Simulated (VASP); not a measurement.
# Na (Fm-3m) in VASP: a series of runs, part 2 of 2

VASP 6.6.1. The steps go on from the part before.

### Step 5. Single point, r2SCAN

This run uses another cell than the first one, of 37.71 Å³/atom.

File POSCAR:

```
Na
1.0
    0.0000000000      2.6615832179      2.6615832179
    2.6615832179      0.0000000000      2.6615832179
    2.6615832179      2.6615832179      0.0000000000
Na
1
Direct
    0.0000000000      0.0000000000      0.0000000000
```

File INCAR.step1:

```
SYSTEM = Na
PREC = Accurate
ENCUT = 520
ISMEAR = -1
SIGMA = 0.1
LREAL = .FALSE.
LASPH = .TRUE.
NELM = 60
NBANDS = 10
GGA = PE
ALGO = Normal
EDIFF = 1E-4
LWAVE = .TRUE.
LCHARG = .FALSE.
```

File INCAR.step2:

```
SYSTEM = Na
PREC = Accurate
ENCUT = 520
EDIFF = 1E-7
ISMEAR = -1
SIGMA = 0.1
LREAL = .FALSE.
LASPH = .TRUE.
NELM = 60
ALGO = Normal
ISIF = 2
LWAVE = .FALSE.
LCHARG = .TRUE.
METAGGA = R2SCAN
LMIXTAU = .TRUE.
LELF = .TRUE.
LVHAR = .TRUE.
NBANDS = 10
ISTART = 1
```

File KPOINTS:

```
Automatic mesh
0
G
  10 10 10
  0 0 0
```

Potentials or basis: VASP PAW PBE potentials, release 64 (Na_pv).

Launch:

```
$ cat potpaw_PBE.64/Na_pv/POTCAR > POTCAR
$ cp INCAR.step1 INCAR
$ mpirun -np 1 vasp_std > vasp.out
$ cp INCAR.step2 INCAR
$ mpirun -np 1 vasp_std > vasp.out
```

OUTCAR:

```text
SYSTEM = Na
   PREC = Accurate
   ENCUT = 520
   EDIFF = 1E-7
   ISMEAR = -1
   LREAL = .FALSE.
   LASPH = .TRUE.
   NELM = 60
   ISIF = 2
   METAGGA = R2SCAN
   ISTART = 1

 ion  position               nearest neighbor table
   1  0.000  0.000  0.000-

  LATTYP: Found a face centered cubic cell.
 ALAT       =     5.3231664358

  Lattice vectors:

 A1 = (   0.0000000000,   2.6615832179,   2.6615832179)
 A2 = (   2.6615832179,   0.0000000000,   2.6615832179)
 A3 = (   2.6615832179,   2.6615832179,   0.0000000000)

Analysis of symmetry for initial positions (statically):
=====================================================================
 Subroutine PRICEL returns:
 Original cell was already a primitive cell.

 Routine SETGRP: Setting up the symmetry group for a
 face centered cubic supercell.

 Subroutine GETGRP returns: Found 48 space group operations
 (whereof 48 operations were pure point group operations)
 out of a pool of 48 trial point group operations.

The static configuration has the point symmetry O_h .

Analysis of symmetry for dynamics (positions and initial velocities):
=====================================================================
 Subroutine PRICEL returns:
 Original cell was already a primitive cell.

 Routine SETGRP: Setting up the symmetry group for a
 face centered cubic supercell.

 Subroutine GETGRP returns: Found 48 space group operations
 (whereof 48 operations were pure point group operations)
 out of a pool of 48 trial point group operations.

The dynamic configuration has the point symmetry O_h .

 Subroutine INISYM returns: Found 48 space group operations
 (whereof 48 operations are pure point group operations),
 and found     1 'primitive' translations

----------------------------------------------------------------------------------------

                                     Primitive cell

  volume of cell :      37.7094

  direct lattice vectors                    reciprocal lattice vectors
     0.000000000  2.661583218  2.661583218    -0.187858113  0.187858113  0.187858113
     2.661583218  0.000000000  2.661583218     0.187858113 -0.187858113  0.187858113
     2.661583218  2.661583218  0.000000000     0.187858113  0.187858113 -0.187858113

  length of vectors
     3.764047084  3.764047084  3.764047084     0.325379796  0.325379796  0.325379796

  position of ions in fractional coordinates (direct lattice)
     0.000000000  0.000000000  0.000000000

  ion indices of the primitive-cell ions
   primitive index   ion index
                 1           1

----------------------------------------------------------------------------------------

 KPOINTS: Automatic mesh

Automatic generation of k-mesh.
 Grid dimensions read from file:
 generate k-points for:   10   10   10

 Generating k-lattice:

  Cartesian coordinates                     Fractional coordinates (reciprocal lattice)
    -0.018785811  0.018785811  0.018785811     0.100000000  0.000000000  0.000000000
     0.018785811 -0.018785811  0.018785811     0.000000000  0.100000000  0.000000000
     0.018785811  0.018785811 -0.018785811     0.000000000  0.000000000  0.100000000

  Length of vectors
     0.032537980  0.032537980  0.032537980

  Shift w.r.t. Gamma in fractional coordinates (k-lattice)
     0.000000000  0.000000000  0.000000000

 Subroutine IBZKPT returns following result:
 ===========================================

 Found     47 irreducible k-points:

 Following reciprocal coordinates:
            Coordinates               Weight
  0.000000  0.000000  0.000000      1.000000
  0.100000  0.000000  0.000000      8.000000
  0.200000  0.000000  0.000000      8.000000
  0.300000  0.000000  0.000000      8.000000
  0.400000  0.000000  0.000000      8.000000
  0.500000  0.000000  0.000000      4.000000
[... 16 lines left out ...]
  0.300000  0.300000  0.000000      6.000000
  0.400000  0.300000  0.000000     24.000000
 [... further k-points ...]
   k-points           NKPTS =     47   k-points in BZ     NKDIM =     47   number of bands    NBANDS=     10
   number of dos      NEDOS =    301   number of ions     NIONS =      1
   total plane-waves  NPLWV =  21952
   dimension x,y,z NGX =    28 NGY =   28 NGZ =   28
   dimension x,y,z NGXF=    56 NGYF=   56 NGZF=   56
   ions per type =               1
   NGX,Y,Z   is equivalent  to a cutoff of  12.37, 12.37, 12.37 a.u.
   NGXF,Y,Z  is equivalent  to a cutoff of  24.73, 24.73, 24.73 a.u.
 SYSTEM =  Na
   PREC   = accura    normal or accurate (medium, high low for compatibility)
   ISTART =      1    job   : 0-new  1-cont  2-samecut
   ICHARG =      0    charge: 1-file 2-atom 10-const
   ISPIN  =      1    spin polarized calculation?
   LNONCOLLINEAR =      F non collinear calculations
   LSORBIT =      F    spin-orbit coupling
   LASPH  =      T    aspherical Exc in radial PAW
   ENCUT  =  520.0 eV  38.22 Ry    6.18 a.u.   7.00  7.00  7.00*2*pi/ulx,y,z
   NELM   =     60;   NELMIN=  2; NELMDL=  0     # of ELM steps
   EDIFF  = 0.1E-06   stopping-criterion for ELM
   LREAL  =      F    real-space projection
   EDIFFG = 0.1E-05   stopping-criterion for IOM
   NSW    =      0    number of steps for IOM
   IBRION =     -1    ionic relax: 0-MD 1-quasi-New 2-CG
   NFREE  =      0    steps in history (QN), initial steepest desc. (CG)
   ISIF   =      2    stress and relaxation
   ISYM   =      2    0-nonsym 1-usesym 2-fastsym
   POTIM  = 0.5000    time-step for ionic-motion
   TEBEG  =    0.0;   TEEND  =   0.0 temperature during run
   PSTRESS=    0.0 pullay stress
   NELECT =       7.0000    total number of electrons
   NUPDOWN=      -1.0000    fix difference up-down
   EMIN   =  10.00;   EMAX   =-10.00  energy-range for DOS
   EFERMI =   0.00;   METHOD = LEGACY
   ISMEAR =    -1;   SIGMA  =   0.10  broadening in eV -4-tet -1-fermi 0-gaus
   EFERMI_NEDOS =   21; number of points for ismear=-14 and -15
   IALGO  =     38    algorithm
   IMIX   =      4    mixing-type and parameters
     AMIX     =   0.40;   BMIX     =  1.00
     AMIX_MAG =   1.60;   BMIX_MAG =  1.00
  volume/ion in A,a.u.               =      37.71       254.48
  Fermi-wavevector in a.u.,A,eV,Ry     =   0.933879  1.764776 11.866059  0.872131
  Thomas-Fermi vector in A             =   2.060627
   LORBIT       =      0    0 simple, 1 ext, 2 COOP (PROOUT), +10 PAW based schemes
   METAGGA = R2SCAN    functional components
   LHFCALC =     F    Hartree Fock is set to
   AEXX    =    0.0000 exact exchange contribution
   IVDW    =     0    specifies the selected vdW correction
   LEPSILON=     F    determine dielectric tensor
   LRPA    =     F    only Hartree local field effects (RPA)
 non-spin polarized calculation
  energy-cutoff  :      520.00
  volume of cell :       37.71
 maximum number of plane-waves:      1031
   NGX = 13   NGY = 13   NGZ = 13

 number of electron       6.9999993 magnetization

 Free energy of the ion-electron system (eV)
  ---------------------------------------------------
  ext. energy  EPLUGINS =         0.00000000
  ---------------------------------------------------
  free energy    TOTEN  =        -3.56221357 eV

  energy without entropy =       -3.54693025  energy(sigma->0) =       -3.55457191

 E-fermi :   0.2437     XC(G=0):  -6.8705

 val. band max:        0.1977858025   @ k =   0.5000   0.3000   0.1000
 cond. band min:       0.4751580833   @ k =   0.4000   0.4000   0.0000
 fundamental gap:      0.2773722808
 Fermi energy:         0.2436867614

 k-point     1 :       0.0000    0.0000    0.0000
  band No.  band energies     occupation
      1     -25.7232      2.00000
      2     -25.7229      2.00000
      3     -25.7229      2.00000
      4      -3.1542      2.00000
      5      11.9623      0.00000
      6      11.9625      0.00000
      7      11.9625      0.00000
      8      13.2367      0.00000
      9      13.9967      0.00000
     10      13.9971      0.00000
[... 287 lines left out ...]
 k-point    24 :       0.4000    0.3000    0.0000
  band No.  band energies     occupation
      1     -25.7485      2.00000
      2     -25.7333      2.00000
      3     -25.7325      2.00000
      4      -0.2417      1.98452
      5       5.9105      0.00000
      6       6.4789      0.00000
      7       8.4997      0.00000
      8       9.0055      0.00000
      9      11.8263      0.00000
     10      18.3350      0.00000

 [... further k-points ...]

------------------------ aborting loop because EDIFF is reached ----------------------------------------

  FORCE on cell =-STRESS in cart. coord.  units (eV):
  Direction    XX          YY          ZZ          XY          YZ          ZX
  --------------------------------------------------------------------------------------
  -------------------------------------------------------------------------------------
  Total        0.0019959      0.0019959      0.0019959      0.0000000      0.0000000      0.0000000
  in kB        0.0847998      0.0847998      0.0847998      0.0000000      0.0000000      0.0000000
  external PRESSURE =       0.0847998 kB  Pullay stress =       0.0000000 kB

 VOLUME and BASIS-vectors are now :
 -----------------------------------------------------------------------------
  energy-cutoff  :      520.00
  volume of cell :       37.71
      direct lattice vectors                 reciprocal lattice vectors
     0.000000000  2.661583218  2.661583218    -0.187858113  0.187858113  0.187858113
     2.661583218  0.000000000  2.661583218     0.187858113 -0.187858113  0.187858113
     2.661583218  2.661583218  0.000000000     0.187858113  0.187858113 -0.187858113

 POSITION                                       TOTAL-FORCE (eV/Angst)
 -----------------------------------------------------------------------------------
      0.00000      0.00000      0.00000        -0.000000      0.000000     -0.000000
 -----------------------------------------------------------------------------------
    total drift:                               -0.000000     -0.000000     -0.000000

  FREE ENERGIE OF THE ION-ELECTRON SYSTEM (eV)
  ---------------------------------------------------
  free  energy   TOTEN  =        -3.5622135737 eV

  energy  without entropy=       -3.5469302475  energy(sigma->0) =       -3.55457191
```

Wall time 27 s (1 thread of Intel Xeon 8481C, shared host); peak memory 0.16 GiB.

What came out:

| Quantity | Value |
| --- | --- |
| Free energy | -3.5622 eV |
| Pressure | 0.0 GPa |
| Band gap on the k mesh | zero (an odd number of electrons rules out a gap without spin polarisation) |

Caveat: the PAW data sets were made with another functional, which shifts forces and pressure a little.

### Step 6. Overview

| task | cell | k mesh | cutoff (eV) | gap on the mesh (eV) | pressure (GPa) |
| --- | --- | --- | --- | --- | --- |
| single point | a = 3.909 Å, angles 60.0°, 1 atom | 12 × 12 × 12 | 520 | none | -0.7 |
| relaxation of cell and atoms | relaxed from a = 3.764 Å, angles 60.0°, 1 atom | 10 × 10 × 10 | 600 | none | 0.0 |
| single point | a = 3.764 Å, angles 60.0°, 1 atom | 17 × 17 × 17 | 520 | none | 0.0 |
| single point | a = 3.764 Å, angles 60.0°, 1 atom | 10 × 10 × 10 | 520 | none | 0.0 |

Alike in all rows: level r2SCAN; potentials or basis VASP PAW PBE potentials, release 64 (Na_pv); no spin polarisation; smearing fermi-dirac 0.1 eV.

Caveats: the PAW data sets were made with another functional, which shifts forces and pressure a little.

Total energies depend on the potentials used, so only differences within one code and one set of settings carry meaning.

The gap in the log of VASP goes by the Fermi energy; the results here count the filled bands.